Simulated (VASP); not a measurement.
# Si10H4F in VASP: further runs

Si10H4F is run at these levels: PBE; tasks: single point.

All numbers are computed with VASP 6.6.1; they aren't measurements. Logs are shortened: lines on timing, memory, paths and dates and some standing lists are left out, and cuts for length are marked.

## 1. The cell of the first run

The cell holds a slab with vacuum, 30 atoms: a = 7.679 Å, b = 7.679 Å, c = 18.256 Å, α = 90.00°, β = 90.00°, γ = 90.00°.

## 2. Single point, PBE

Contents of INCAR:

```
PREC = Accurate ; ENCUT = 520
EDIFF = 1E-6 ; ISMEAR = 0
SIGMA = 0.05 ; LREAL = Auto
LASPH = True ; NELM = 60
ALGO = Normal ; ISIF = 2
LWAVE = False ; LCHARG = False
GGA = PE ; NBANDS = 72
```

Contents of KPOINTS:

```
Automatic mesh
0
Gamma
  2 2 1
```

Contents of POSCAR:

```
Si10H4F
1.0
    7.6791800000      0.0000000000      0.0000000000
    0.0000000000      7.6791800000      0.0000000000
    0.0000000000      0.0000000000     18.2555000000
H Si F
8 20 2
Direct
    0.4093920184      0.0000000000      0.0547780121
    0.0906079816      0.0000000000      0.0547780121
    0.9093920184      0.0000000000      0.0547780121
    0.5906079816      0.0000000000      0.0547780121
    0.4093920184      0.5000000000      0.0547780121
    0.0906079816      0.5000000000      0.0547780121
    0.9093920184      0.5000000000      0.0547780121
    0.5906079816      0.5000000000      0.0547780121
    0.2500000000      0.0000000000      0.1021883816
    0.7500000000      0.0000000000      0.1021883816
    0.2500000000      0.5000000000      0.1021883816
    0.7500000000      0.5000000000      0.1021883816
    0.2648953404      0.2498317529      0.1744392649
    0.7528771301      0.2507374485      0.1726292350
    0.2480932860      0.7501121213      0.1780933417
    0.7399033491      0.7504232223      0.1801688806
    0.0067715563      0.2514390859      0.2406721262
    0.5117334142      0.2429002836      0.2523525513
   -0.0036615889      0.7493063061      0.2518558791
    0.4883240138      0.7599958589      0.2606841226
   -0.0046386463      0.0120498543      0.3171405330
    0.4657372272      0.0127214104      0.3406917915
   -0.0018873109      0.4916282728      0.3228715182
    0.4953439039      0.4951924554      0.3285541891
    0.2029535706      0.0666641490      0.4137521295
    0.7512925859      0.1008092010      0.3849694065
    0.2431663277      0.3487743483      0.3685572019
    0.7479738722      0.4105022932      0.3890080798
    0.7602370305      0.4742769410      0.4739897565
    0.8764155808      0.0856435192      0.4628417189
```

Potentials or basis: VASP PAW PBE potentials, release 64 (H, Si, F).

The run is started by

```
$ cat potpaw_PBE.64/H/POTCAR potpaw_PBE.64/Si/POTCAR potpaw_PBE.64/F/POTCAR > POTCAR
$ mpirun -np 1 vasp_std > vasp.out
```

OUTCAR:

```text
PREC = Accurate
   ENCUT = 520
   EDIFF = 1E-6
   ISMEAR = 0
   LREAL = Auto
   LASPH = True
   NELM = 60
   ISIF = 2
   GGA = PE

 ion  position               nearest neighbor table
   1  0.409  0.000  0.055-   9 1.50
   2  0.091  0.000  0.055-   9 1.50
   3  0.909  0.000  0.055-  10 1.50
   4  0.591  0.000  0.055-  10 1.50
   5  0.409  0.500  0.055-  11 1.50
   6  0.091  0.500  0.055-  11 1.50
   7  0.909  0.500  0.055-  12 1.50
   8  0.591  0.500  0.055-  12 1.50
   9  0.250  0.000  0.102-   1 1.50   2 1.50  13 2.33  15 2.37
  10  0.750  0.000  0.102-   3 1.50   4 1.50  14 2.32  16 2.39
  11  0.250  0.500  0.102-   5 1.50   6 1.50  13 2.33  15 2.37
  12  0.750  0.500  0.102-   7 1.50   8 1.50  14 2.31  16 2.39
  13  0.265  0.250  0.174-  17 2.32   9 2.33  11 2.33  18 2.37
  14  0.753  0.251  0.173-  12 2.31  17 2.31  10 2.32  18 2.36
  15  0.248  0.750  0.178-  19 2.36   9 2.37  11 2.37  20 2.38
  16  0.740  0.750  0.180-  19 2.36  10 2.39  12 2.39  20 2.43
  17  0.007  0.251  0.241-  21 2.31  14 2.31  13 2.32  23 2.38  27 3.05
  18  0.512  0.243  0.252-  14 2.36  13 2.37  24 2.39  22 2.42  27 3.07
  19  0.996  0.749  0.252-  21 2.34  15 2.36  16 2.36  23 2.37
  20  0.488  0.760  0.261-  24 2.38  15 2.38  16 2.43  22 2.44
  21  0.995  0.012  0.317-  17 2.31  19 2.34  26 2.35  25 2.41
  22  0.466  0.013  0.341-  18 2.42  26 2.43  20 2.44  25 2.45  27 3.14
  23  0.998  0.492  0.323-  27 2.33  28 2.35  19 2.37  17 2.38
  24  0.495  0.495  0.329-  28 2.32  27 2.36  20 2.38  18 2.39
  25  0.203  0.067  0.414-  27 2.34  21 2.41  22 2.45
  26  0.751  0.101  0.385-  30 1.72  21 2.35  28 2.38  22 2.43
  27  0.243  0.349  0.369-  23 2.33  25 2.34  24 2.36  17 3.05  18 3.07  22 3.14
  28  0.748  0.411  0.389-  29 1.63  24 2.32  23 2.35  26 2.38
  29  0.760  0.474  0.474-  28 1.63
  30  0.876  0.086  0.463-  26 1.72

  LATTYP: Found a simple tetragonal cell.
 ALAT       =     7.6791800000
 C/A-ratio  =     2.3772720525

  Lattice vectors:

 A1 = (   7.6791800000,   0.0000000000,   0.0000000000)
 A2 = (   0.0000000000,   7.6791800000,   0.0000000000)
 A3 = (   0.0000000000,   0.0000000000,  18.2555000000)

Analysis of symmetry for initial positions (statically):
=====================================================================
 Subroutine PRICEL returns:
 Original cell was already a primitive cell.

 Routine SETGRP: Setting up the symmetry group for a
 simple tetragonal supercell.

 Subroutine GETGRP returns: Found  1 space group operations
 (whereof  1 operations were pure point group operations)
 out of a pool of 16 trial point group operations.

The static configuration has the point symmetry C_1 .

Analysis of symmetry for dynamics (positions and initial velocities):
=====================================================================
 Subroutine PRICEL returns:
 Original cell was already a primitive cell.

 Routine SETGRP: Setting up the symmetry group for a
 simple tetragonal supercell.

 Subroutine GETGRP returns: Found  1 space group operations
 (whereof  1 operations were pure point group operations)
 out of a pool of 16 trial point group operations.

The dynamic configuration has the point symmetry C_1 .

 Subroutine INISYM returns: Found  1 space group operations
 (whereof  1 operations are pure point group operations),
 and found     1 'primitive' translations

----------------------------------------------------------------------------------------

                                     Primitive cell

  volume of cell :    1076.5233

  direct lattice vectors                    reciprocal lattice vectors
     7.679180000  0.000000000  0.000000000     0.130222237  0.000000000  0.000000000
     0.000000000  7.679180000  0.000000000     0.000000000  0.130222237  0.000000000
     0.000000000  0.000000000 18.255500000     0.000000000  0.000000000  0.054778012

  length of vectors
     7.679180000  7.679180000 18.255500000     0.130222237  0.130222237  0.054778012

  position of ions in fractional coordinates (direct lattice)
     0.409392018  0.000000000  0.054778012
     0.090607982  0.000000000  0.054778012
     0.909392018  0.000000000  0.054778012
     0.590607982  0.000000000  0.054778012
     0.409392018  0.500000000  0.054778012
     0.090607982  0.500000000  0.054778012
[... 22 lines left out ...]
     0.760237031  0.474276941  0.473989757
     0.876415581  0.085643519  0.462841719

  ion indices of the primitive-cell ions
   primitive index   ion index
                 1           1
                 2           2
                 3           3
                 4           4
                 5           5
                 6           6
[... 22 lines left out ...]
                29          29
                30          30

----------------------------------------------------------------------------------------

 KPOINTS: Automatic mesh

Automatic generation of k-mesh.
 Grid dimensions read from file:
 generate k-points for:    2    2    1

 Generating k-lattice:

  Cartesian coordinates                     Fractional coordinates (reciprocal lattice)
     0.065111119  0.000000000  0.000000000     0.500000000  0.000000000  0.000000000
     0.000000000  0.065111119  0.000000000     0.000000000  0.500000000  0.000000000
     0.000000000  0.000000000  0.054778012     0.000000000  0.000000000  1.000000000

  Length of vectors
     0.065111119  0.065111119  0.054778012

  Shift w.r.t. Gamma in fractional coordinates (k-lattice)
     0.000000000  0.000000000  0.000000000

 Subroutine IBZKPT returns following result:
 ===========================================

 Found      4 irreducible k-points:

 Following reciprocal coordinates:
            Coordinates               Weight
  0.000000  0.000000  0.000000      1.000000
  0.500000  0.000000  0.000000      1.000000
  0.000000  0.500000  0.000000      1.000000
  0.500000  0.500000  0.000000      1.000000
   k-points           NKPTS =      4   k-points in BZ     NKDIM =      4   number of bands    NBANDS=     72
   number of dos      NEDOS =    301   number of ions     NIONS =     30
   total plane-waves  NPLWV = 504000
   dimension x,y,z NGX =    60 NGY =   60 NGZ =  140
   dimension x,y,z NGXF=   120 NGYF=  120 NGZF=  280
   ions per type =               8  20   2
   NGX,Y,Z   is equivalent  to a cutoff of  12.99, 12.99, 12.75 a.u.
   NGXF,Y,Z  is equivalent  to a cutoff of  25.98, 25.98, 25.50 a.u.
 SYSTEM =  unknown system
   PREC   = accura    normal or accurate (medium, high low for compatibility)
   ISTART =      0    job   : 0-new  1-cont  2-samecut
   ICHARG =      2    charge: 1-file 2-atom 10-const
   ISPIN  =      1    spin polarized calculation?
   LNONCOLLINEAR =      F non collinear calculations
   LSORBIT =      F    spin-orbit coupling
   LASPH  =      T    aspherical Exc in radial PAW
   ENCUT  =  520.0 eV  38.22 Ry    6.18 a.u.  14.28 14.28 33.94*2*pi/ulx,y,z
   NELM   =     60;   NELMIN=  2; NELMDL= -5     # of ELM steps
   EDIFF  = 0.1E-05   stopping-criterion for ELM
   LREAL  =      T    real-space projection
   EDIFFG = 0.1E-04   stopping-criterion for IOM
   NSW    =      0    number of steps for IOM
[... 5 lines left out ...]
   TEBEG  =    0.0;   TEEND  =   0.0 temperature during run
   PSTRESS=    0.0 pullay stress
   NELECT =     102.0000    total number of electrons
   NUPDOWN=      -1.0000    fix difference up-down
   EMIN   =  10.00;   EMAX   =-10.00  energy-range for DOS
   EFERMI =   0.00;   METHOD = LEGACY
   ISMEAR =     0;   SIGMA  =   0.05  broadening in eV -4-tet -1-fermi 0-gaus
   EFERMI_NEDOS =   21; number of points for ismear=-14 and -15
   IALGO  =     38    algorithm
   IMIX   =      4    mixing-type and parameters
     AMIX     =   0.40;   BMIX     =  1.00
     AMIX_MAG =   1.60;   BMIX_MAG =  1.00
  volume/ion in A,a.u.               =      35.88       242.16
  Fermi-wavevector in a.u.,A,eV,Ry     =   0.746335  1.410368  7.578660  0.557016
  Thomas-Fermi vector in A             =   1.842132
   LORBIT       =      0    0 simple, 1 ext, 2 COOP (PROOUT), +10 PAW based schemes
   GGA     = PE    functional components
   LHFCALC =     F    Hartree Fock is set to
   AEXX    =    0.0000 exact exchange contribution
   IVDW    =     0    specifies the selected vdW correction
   LEPSILON=     F    determine dielectric tensor
   LRPA    =     F    only Hartree local field effects (RPA)
 non-spin polarized calculation
 Gauss-broadening in eV      SIGMA  =   0.05
  energy-cutoff  :      520.00
  volume of cell :     1076.52
 maximum number of plane-waves:     29043
 NGX is ok and might be reduce to    60

 number of electron     102.0000012 magnetization

 Free energy of the ion-electron system (eV)
  ---------------------------------------------------
  ext. energy  EPLUGINS =         0.00000000
  ---------------------------------------------------
  free energy    TOTEN  =      -139.99391890 eV

  energy without entropy =     -139.99391890  energy(sigma->0) =     -139.99391890

 E-fermi :  -0.7729     XC(G=0):  -4.6612

 val. band max:       -1.0703293202   @ k =   0.0000   0.5000   0.0000
 cond. band min:      -0.2956631623   @ k =   0.0000   0.0000   0.0000
 fundamental gap:      0.7746661580
 Fermi energy:        -0.7728511459

 k-point     1 :       0.0000    0.0000    0.0000
  band No.  band energies     occupation
      1     -25.4358      2.00000
      2     -24.9294      2.00000
      3     -12.3594      2.00000
      4     -11.2315      2.00000
      5     -10.5144      2.00000
      6     -10.4150      2.00000
[... 55 lines left out ...]
     62       1.7776      0.00000
     63       2.0044      0.00000

 k-point     2 :       0.5000    0.0000    0.0000
  band No.  band energies     occupation
      1     -25.4358      2.00000
      2     -24.9293      2.00000
      3     -11.8886      2.00000
      4     -11.7664      2.00000
      5     -10.7922      2.00000
      6     -10.7641      2.00000
[... 55 lines left out ...]
     62       2.0798      0.00000
     63       2.1713      0.00000

 k-point     3 :       0.0000    0.5000    0.0000
  band No.  band energies     occupation
      1     -25.4357      2.00000
      2     -24.9294      2.00000
      3     -12.1024      2.00000
      4     -11.4746      2.00000
      5     -10.9041      2.00000
      6     -10.2732      2.00000
[... 55 lines left out ...]
     62       2.1536      0.00000
     63       2.3433      0.00000

 k-point     4 :       0.5000    0.5000    0.0000
  band No.  band energies     occupation
      1     -25.4358      2.00000
      2     -24.9294      2.00000
      3     -11.6253      2.00000
      4     -11.4964      2.00000
      5     -11.0235      2.00000
      6     -10.9039      2.00000
[... 55 lines left out ...]
     62       2.6607      0.00000
     63       2.7561      0.00000
 [bands above 63 left out]

------------------------ aborting loop because EDIFF is reached ----------------------------------------

  FORCE on cell =-STRESS in cart. coord.  units (eV):
  Direction    XX          YY          ZZ          XY          YZ          ZX
  --------------------------------------------------------------------------------------
  -------------------------------------------------------------------------------------
  Total       14.5106077      2.3770919      0.1285503     -0.4759905     -1.1610303     -1.3334815
  in kB       21.5959720      3.5377988      0.1913199     -0.7084112     -1.7279481     -1.9846053
  external PRESSURE =       8.4416969 kB  Pullay stress =       0.0000000 kB

 VOLUME and BASIS-vectors are now :
 -----------------------------------------------------------------------------
  energy-cutoff  :      520.00
  volume of cell :     1076.52
      direct lattice vectors                 reciprocal lattice vectors
     7.679180000  0.000000000  0.000000000     0.130222237  0.000000000  0.000000000
     0.000000000  7.679180000  0.000000000     0.000000000  0.130222237  0.000000000
     0.000000000  0.000000000 18.255500000     0.000000000  0.000000000  0.054778012

 POSITION                                       TOTAL-FORCE (eV/Angst)
 -----------------------------------------------------------------------------------
      3.14379      0.00000      1.00000        -0.623308     -0.125545     -0.044512
      0.69580      0.00000      1.00000         0.604845      0.026681      0.029929
      6.98338      0.00000      1.00000        -0.610003     -0.130060      0.012869
      4.53539      0.00000      1.00000         0.611592     -0.040490     -0.024254
      3.14379      3.83959      1.00000        -0.652833      0.133776     -0.068079
      0.69580      3.83959      1.00000         0.595199     -0.031167      0.055712
[... 22 lines left out ...]
      5.83800      3.64206      8.65292        -0.012074      0.108320      0.144778
      6.73015      0.65767      8.44941        -1.277749     -0.270399      0.067529
 -----------------------------------------------------------------------------------
    total drift:                                0.000526     -0.011925      0.013456

  FREE ENERGIE OF THE ION-ELECTRON SYSTEM (eV)
  ---------------------------------------------------
  free  energy   TOTEN  =      -139.9939188995 eV

  energy  without entropy=     -139.9939188995  energy(sigma->0) =     -139.99391890
```

It took 5.9 min on 1 thread of Intel Xeon 6975P-C (Granite Rapids), shared host; peak memory 1 GiB.

Results:

| Property | Result |
| --- | --- |
| Free energy | -139.9939 eV |
| Largest force | 1.308 eV/Å |
| Band gap on the k mesh | 0.77 eV (least direct gap 0.88 eV) |

Forces in eV/Å, atoms in the order of the input:
```
H   -0.623 -0.126 -0.045
H    0.605  0.027  0.030
H   -0.610 -0.130  0.013
H    0.612 -0.040 -0.024
H   -0.653  0.134 -0.068
H    0.595 -0.031  0.056
H   -0.596  0.146  0.046
H    0.642  0.065 -0.051
Si   0.154 -0.125  0.002
Si  -0.135 -0.285  0.023
Si   0.367  0.132  0.023
Si  -0.385  0.353 -0.013
Si  -0.040  0.020 -0.034
Si  -0.032  0.001  0.027
Si   0.014  0.006 -0.002
Si   0.023  0.004  0.007
Si  -0.004 -0.003  0.010
Si  -0.113 -0.025 -0.062
Si   0.033  0.049  0.021
Si   0.027 -0.011 -0.016
Si   0.093  0.045  0.064
Si   0.388  0.007 -0.059
Si  -0.056  0.039 -0.004
Si  -0.006 -0.014 -0.055
Si   0.729 -0.088 -0.323
Si   0.325 -0.053  0.451
Si  -0.024  0.131 -0.022
Si  -0.039 -0.063 -0.207
F   -0.012  0.108  0.145
F   -1.278 -0.270  0.068
```

Caveat: there is no dipole correction, which matters where the two faces differ.

(Part 1 of 2 ends here.)
